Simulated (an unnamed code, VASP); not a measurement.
Two plane-wave programs on Si11Pd10Au3

```xyz
24
Lattice="6.8407 -0.3195 0.4518 -0.3064 7.1925 0.1563 0.4810 0.1622 8.0200" Properties=species:S:1:pos:R:3 pbc="T T T"
Si    1.8796    6.2939    5.8050
Si    1.5166    4.9826    8.0655
Si    5.6990    0.8250    3.6159
Si    5.0732    2.7826    5.6433
Si    1.3971    2.6677    2.8438
Si    5.0221    6.7010    8.4676
Si    6.0653    5.3177    4.8628
Si    1.6537    1.8324    5.8574
Si    5.6637    3.5972    0.8525
Si    6.2512    1.7413    7.4129
Si    5.0482    4.8969    6.9370
Pd    2.8499    4.0281    6.1199
Pd    5.8470    6.0212    2.4404
Pd    0.9803    0.1736    7.4721
Pd    1.0801    0.4393    3.7930
Pd    4.5438    1.3973    1.5667
Pd    3.3977    1.9179    4.1414
Pd    3.8645    0.8718    6.7607
Pd    3.8374    6.2984    4.4317
Pd    1.3691    4.8692    3.8420
Pd    5.9396    3.2345    3.4012
Au    2.1588    6.5313    1.4994
Au    3.6029    4.2186    2.2961
Au    2.0311    2.4600    0.5173
```

Alike in both runs: task single point; functional PBE; k mesh 5 × 5 × 4; occupations gaussian, width 0.1 eV; no spin polarisation.

|  | VASP | unnamed code |
| --- | --- | --- |
| version | VASP 6.6.1 | unnamed code |
| potentials or method | VASP PAW PBE potentials, release 64 (Si, Pd, Au) | scalar-relativistic, plane waves, PAW |
| plane-wave cutoff (eV) | 520 | 420 |
| valence electrons in the cell | 177 | 281 |

```csv
,VASP,unnamed code,unnamed code less VASP
gap on the k mesh at the Fermi level (eV),none,none,-
rms of the force components (eV/Å),0.071,0.070,-0.0008
```

Atom by atom the forces differ by 0.007 eV/Å (rms over components). A gap of «none» marks a metal or a gap that the smearing closes. The functional is the same, so the differences come from potentials, cutoffs and numerics. VASP's potentials hold 177 valence electrons a cell and the unnamed code's 281, so a difference there can come from the potentials and not from the codes.

Spin-orbit coupling is off throughout.

Time and hardware:

|  | VASP | unnamed code |
| --- | --- | --- |
| wall time | not given | 6.0 min |
| run on | 1 MPI rank | 2 threads |
| processor | AMD EPYC 7R13 (Zen 3) | Arm Neoverse V1 |
| GPUs | 1 NVIDIA H100 GPU | none |
| launch command | `mpirun -np 1 vasp_std > vasp.out` | `dft run input.yaml --threads 2 --pin off --max-ram 5120MiB --backend cpu --events-out ev --progress --plain --runs-dir out` |

Each time is that of a single run on a host shared with other jobs, which can slow it. A run may also have computed things that aren't shown. The unnamed code was a development build.
